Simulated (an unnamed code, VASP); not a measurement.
Two plane-wave programs on SnO

```
CELL_PARAMETERS angstrom
4.01365 0.00000 0.00000
0.00000 4.01365 0.00000
0.00000 0.00000 4.33943
ATOMIC_POSITIONS crystal
Sn 0.00000 0.50000 0.23850
Sn 0.50000 0.00000 0.76150
O 0.00000 0.00000 0.00000
O 0.50000 0.50000 0.00000
```

Alike in both runs: task single point; functional PBEsol; dispersion D3(BJ); k mesh 14 × 14 × 12; occupations gaussian, width 0.15 eV; no spin polarisation.

|  | VASP | unnamed code |
| --- | --- | --- |
| version | VASP 6.6.1 | unnamed code |
| potentials or method | VASP PAW PBE potentials, release 64 (Sn_d, O) | scalar-relativistic, plane waves, PAW |
| plane-wave cutoff (eV) | 520 | 420 |
| valence electrons in the cell | 40 | 40 |

The unnamed code gave:

- gap on the k mesh at the Fermi level (eV): 0.66
- least direct gap on the mesh (eV): 1.56
- pressure (GPa): -4.8
- traceless stress, the component that is largest in VASP (GPa): 5.94
- rms of the force components (eV/Å): 0.169

Q: Estimate VASP's values.

A: gap on the k mesh at the Fermi level (eV): 0.66; least direct gap on the mesh (eV): 1.51; pressure (GPa): -4.6; traceless stress, the component that is largest in VASP (GPa): 5.87; rms of the force components (eV/Å): 0.198.

VASP's potentials were made for PBE, not for PBEsol. Atom by atom the forces differ by 0.029 eV/Å (rms over components).

Time and hardware:

|  | VASP | unnamed code |
| --- | --- | --- |
| wall time | not given | 23 s |
| run on | 1 core | 1 thread |
| processor | Intel Xeon 8259CL | Arm Neoverse V1 |
| launch command | `mpirun -np 1 vasp_std > vasp.out` | `dft run input.yaml --threads 1 --pin off --max-ram 2560MiB --backend cpu --events-out ev --progress --plain --runs-dir out` |

Each run was timed once on a host shared with other jobs, which can slow it. A time includes anything else that the run computed. The unnamed code was a development build.
